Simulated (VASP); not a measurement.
# MgNi3Te4 (I-42m) in VASP: single point with PBE

Aim: the single point of MgNi3Te4 with PBE.

Program: VASP 6.6.1. These are calculated values, not measurements. Logs are shortened: lines on timing, memory, paths and dates and some standing lists are left out, and cuts for length are marked.

## Step 1: The cell of the first run

It takes space group I-42m (No. 121, tetragonal). The conventional cell has a = 6.009 Å, b = 6.009 Å, c = 11.459 Å, α = 90.00°, β = 90.00°, γ = 90.00°. Within 3.7 Å of Mg (site symmetry -42m) lie 4 Te at 2.84 Å. Ni (site symmetry -4) has 4 Te at 2.49 Å within 3.3 Å. Ni (site symmetry -42m) has 4 Te at 2.48 Å within 3.3 Å. Te (site symmetry m) has 3 Ni at 2.48 to 2.49 Å and 1 Mg at 2.84 Å within 3.3 Å.

## Step 2: Single point, PBE

The input, INCAR:

```
PREC = Accurate
ENCUT = 600
EDIFF = 1E-6
ISMEAR = 0
SIGMA = 0.1
LREAL = F
LASPH = T
NELM = 120
ALGO = Normal
ISIF = 2
LWAVE = F
LCHARG = T
GGA = PE
LELF = T
LVHAR = T
NBANDS = 38
GGA_COMPAT = F
```

The input, KPOINTS:

```
Automatic mesh
0
Gamma
  10 10 10
```

The input, POSCAR:

```
MgNi3Te4
1.0
   -3.0042903677      3.0042903677      5.7296777298
    3.0042903677     -3.0042903677      5.7296777298
    3.0042903677      3.0042903677     -5.7296777298
Mg Ni Te
1 3 4
Direct
    0.0000000000      0.0000000000      0.0000000000
    0.7500000000      0.2500000000      0.5000000000
    0.5000000000      0.5000000000      0.0000000000
    0.2500000000      0.7500000000      0.5000000000
    0.4155820875      0.4155820875      0.5532088417
    0.1376267543      0.5844179125      0.0000000000
    0.8623732457      0.8623732457      0.4467911583
    0.5844179125      0.1376267543      0.0000000000
```

Potentials or basis: VASP PAW PBE potentials, release 64 (Mg, Ni, Te).

On the command line:

```bash
cat potpaw_PBE.64/Mg/POTCAR potpaw_PBE.64/Ni/POTCAR potpaw_PBE.64/Te/POTCAR > POTCAR
mpirun -np 1 vasp_std > vasp.out
```

OUTCAR:

```text
PREC = Accurate
   ENCUT = 600
   EDIFF = 1E-6
   ISMEAR = 0
   LREAL = F
   LASPH = T
   NELM = 120
   ISIF = 2
   GGA = PE

 ion  position               nearest neighbor table
   1  0.000  0.000  0.000-   7 2.84   5 2.84   8 2.84   6 2.84
   2  0.750  0.250  0.500-   5 2.49   6 2.49   8 2.49   7 2.49
   3  0.500  0.500  0.000-   7 2.48   6 2.48   8 2.48   5 2.48
   4  0.250  0.750  0.500-   5 2.49   8 2.49   6 2.49   7 2.49
   5  0.416  0.416  0.553-   3 2.48   2 2.49   4 2.49   1 2.84
   6  0.138  0.584  0.000-   3 2.48   4 2.49   2 2.49   1 2.84
   7  0.862  0.862  0.447-   3 2.48   2 2.49   4 2.49   1 2.84
   8  0.584  0.138  0.000-   3 2.48   2 2.49   4 2.49   1 2.84

  LATTYP: Found a body centered tetragonal cell.
 ALAT       =     6.0085807354
 C/A-ratio  =     1.9071650968

  Lattice vectors:

 A1 = (  -3.0042903677,   3.0042903677,   5.7296777298)
 A2 = (   3.0042903677,  -3.0042903677,   5.7296777298)
 A3 = (   3.0042903677,   3.0042903677,  -5.7296777298)

Analysis of symmetry for initial positions (statically):
=====================================================================
 Subroutine PRICEL returns:
 Original cell was already a primitive cell.

 Routine SETGRP: Setting up the symmetry group for a
 body centered tetragonal supercell.

 Subroutine GETGRP returns: Found  8 space group operations
 (whereof  8 operations were pure point group operations)
 out of a pool of 16 trial point group operations.

The static configuration has the point symmetry D_2d.

Analysis of symmetry for dynamics (positions and initial velocities):
=====================================================================
 Subroutine PRICEL returns:
 Original cell was already a primitive cell.

 Routine SETGRP: Setting up the symmetry group for a
 body centered tetragonal supercell.

 Subroutine GETGRP returns: Found  8 space group operations
 (whereof  8 operations were pure point group operations)
 out of a pool of 16 trial point group operations.

The dynamic configuration has the point symmetry D_2d.

 Subroutine INISYM returns: Found  8 space group operations
 (whereof  8 operations are pure point group operations),
 and found     1 'primitive' translations

----------------------------------------------------------------------------------------

                                     Primitive cell

  volume of cell :     206.8588
[... 106 lines left out ...]
   NFREE  =      0    steps in history (QN), initial steepest desc. (CG)
   ISIF   =      2    stress and relaxation
   ISYM   =      2    0-nonsym 1-usesym 2-fastsym
   POTIM  = 0.5000    time-step for ionic-motion
   TEBEG  =    0.0;   TEEND  =   0.0 temperature during run
   PSTRESS=    0.0 pullay stress
   NELECT =      56.0000    total number of electrons
   NUPDOWN=      -1.0000    fix difference up-down
   EMIN   =  10.00;   EMAX   =-10.00  energy-range for DOS
   EFERMI =   0.00;   METHOD = LEGACY
   ISMEAR =     0;   SIGMA  =   0.10  broadening in eV -4-tet -1-fermi 0-gaus
   EFERMI_NEDOS =   21; number of points for ismear=-14 and -15
   IALGO  =     38    algorithm
   IMIX   =      4    mixing-type and parameters
     AMIX     =   0.40;   BMIX     =  1.00
     AMIX_MAG =   1.60;   BMIX_MAG =  1.00
  volume/ion in A,a.u.               =      25.86       174.49
  Fermi-wavevector in a.u.,A,eV,Ry     =   1.059041  2.001298 15.259862  1.121568
  Thomas-Fermi vector in A             =   2.194372
   LORBIT       =      0    0 simple, 1 ext, 2 COOP (PROOUT), +10 PAW based schemes
   GGA     = PE    functional components
   LHFCALC =     F    Hartree Fock is set to
   AEXX    =    0.0000 exact exchange contribution
   IVDW    =     0    specifies the selected vdW correction
   LEPSILON=     F    determine dielectric tensor
   LRPA    =     F    only Hartree local field effects (RPA)
 non-spin polarized calculation
 Gauss-broadening in eV      SIGMA  =   0.10
  energy-cutoff  :      600.00
  volume of cell :      206.86
 maximum number of plane-waves:      6927
 NGX is ok and might be reduce to    60

 number of electron      56.0000006 magnetization

 Free energy of the ion-electron system (eV)
  ---------------------------------------------------
  ext. energy  EPLUGINS =         0.00000000
  ---------------------------------------------------
  free energy    TOTEN  =       -32.07961147 eV

  energy without entropy =      -32.04050084  energy(sigma->0) =      -32.06005616

 E-fermi :   5.0124     XC(G=0):  -9.2546

 val. band max:        5.0074170359   @ k =  -0.3000   0.5000   0.2000
 cond. band min:       5.0144905659   @ k =  -0.4000   0.4000   0.4000
 fundamental gap:      0.0070735300
 Fermi energy:         5.0123843849

 k-point     1 :       0.0000    0.0000    0.0000
  band No.  band energies     occupation
      1      -7.1776      2.00000
      2      -5.7744      2.00000
      3      -5.7744      2.00000
      4      -5.7255      2.00000
      5       0.1778      2.00000
      6       0.5028      2.00000
[... 973 lines left out ...]
     37      10.3410      0.00000
     38      10.6215      0.00000

 [... further k-points ...]

------------------------ aborting loop because EDIFF is reached ----------------------------------------

  FORCE on cell =-STRESS in cart. coord.  units (eV):
  Direction    XX          YY          ZZ          XY          YZ          ZX
  --------------------------------------------------------------------------------------
  -------------------------------------------------------------------------------------
  Total       -0.0704275     -0.0704275     -0.0640743      0.0000000      0.0000000      0.0000000
  in kB       -0.5454802     -0.5454802     -0.4962731      0.0000000      0.0000000      0.0000000
  external PRESSURE =      -0.5290778 kB  Pullay stress =       0.0000000 kB

 VOLUME and BASIS-vectors are now :
 -----------------------------------------------------------------------------
  energy-cutoff  :      600.00
  volume of cell :      206.86
      direct lattice vectors                 reciprocal lattice vectors
    -3.004290368  3.004290368  5.729677730     0.000000000  0.166428653  0.087264943
     3.004290368 -3.004290368  5.729677730     0.166428653  0.000000000  0.087264943
     3.004290368  3.004290368 -5.729677730     0.166428653  0.166428653  0.000000000

 POSITION                                       TOTAL-FORCE (eV/Angst)
 -----------------------------------------------------------------------------------
      0.00000      0.00000      0.00000         0.000000      0.000000     -0.000000
     -0.00000      3.00429      2.86484        -0.000000      0.000000      0.000000
      0.00000      0.00000      5.72968         0.000000      0.000000     -0.000000
      3.00429     -0.00000      2.86484        -0.000000      0.000000     -0.000000
      1.66200      1.66200      1.59259         0.000647      0.000647      0.000151
      1.34229     -1.34229      4.13708        -0.000647      0.000647     -0.000151
      1.34229      1.34229      7.32227        -0.000647     -0.000647      0.000151
     -1.34229      1.34229      4.13708         0.000647     -0.000647     -0.000151
 -----------------------------------------------------------------------------------
    total drift:                               -0.000000     -0.000000     -0.000000

  FREE ENERGIE OF THE ION-ELECTRON SYSTEM (eV)
  ---------------------------------------------------
  free  energy   TOTEN  =       -32.0796114684 eV

  energy  without entropy=      -32.0405008449  energy(sigma->0) =      -32.06005616
```

OSZICAR:

```text
N       E                     dE             d eps       ncg     rms          rms(c)
DAV:   1     0.386330308367E+03    0.38633E+03   -0.24130E+04  7752   0.152E+03
DAV:   2     0.320539518209E+01   -0.38312E+03   -0.36943E+03  7848   0.320E+02
DAV:   3    -0.327140876696E+02   -0.35919E+02   -0.34821E+02  9270   0.114E+02
DAV:   4    -0.341309754865E+02   -0.14169E+01   -0.14081E+01  9178   0.205E+01
DAV:   5    -0.341797173735E+02   -0.48742E-01   -0.48730E-01  9974   0.414E+00    0.159E+01
DAV:   6    -0.392444177220E+02   -0.50647E+01   -0.49634E+01  9924   0.990E+01    0.251E+01
DAV:   7    -0.319190063342E+02    0.73254E+01   -0.17696E+01  9520   0.771E+01    0.702E+00
DAV:   8    -0.322566447084E+02   -0.33764E+00   -0.47538E+00 11564   0.186E+01    0.574E+00
DAV:   9    -0.326933552095E+02   -0.43671E+00   -0.57622E+00 10828   0.329E+01    0.922E+00
DAV:  10    -0.320853023910E+02    0.60805E+00   -0.97946E-01  9638   0.208E+01    0.186E+00
DAV:  11    -0.320798953704E+02    0.54070E-02   -0.11019E-01 11266   0.301E+00    0.104E+00
DAV:  12    -0.320829157600E+02   -0.30204E-02   -0.16768E-02 11118   0.131E+00    0.623E-01
DAV:  13    -0.320796525712E+02    0.32632E-02   -0.86992E-03  9820   0.136E+00    0.198E-01
DAV:  14    -0.320797363113E+02   -0.83740E-04   -0.12824E-03  8828   0.268E-01    0.121E-01
DAV:  15    -0.320796439804E+02    0.92331E-04   -0.35045E-04 10272   0.282E-01    0.955E-02
DAV:  16    -0.320796099826E+02    0.33998E-04   -0.28840E-04 11876   0.251E-01    0.149E-02
DAV:  17    -0.320796115644E+02   -0.15818E-05   -0.35622E-05  8892   0.516E-02    0.127E-02
DAV:  18    -0.320796114684E+02    0.95934E-07   -0.17995E-06  6120   0.160E-02
   1 F= -.32079611E+02 E0= -.32060056E+02  d E =-.391106E-01
```

stdout:

```text
POSCAR found type information on POSCAR MgNiTe
 POSCAR found :  3 types and       8 ions
 scaLAPACK will be used
 LDA part: xc-table for (Slater+PW92), standard interpolation
 POSCAR, INCAR and KPOINTS ok, starting setup
 FFT: planning ... GRIDC
 FFT: planning ... GRID_SOFT
 FFT: planning ... GRID
 WAVECAR not read
 entering main loop
```

Wall time 57 min (1 thread of Intel Xeon 8259CL, shared host); peak memory 1.1 GiB.

What came out:

```
Free energy            : -32.0796 eV
Pressure               : -0.1 GPa
Band gap on the k mesh : zero (bands 28 and 29 overlap by 0.45 eV)
```

Caveat: spin-orbit coupling is left out, which moves the levels of the heavy elements.
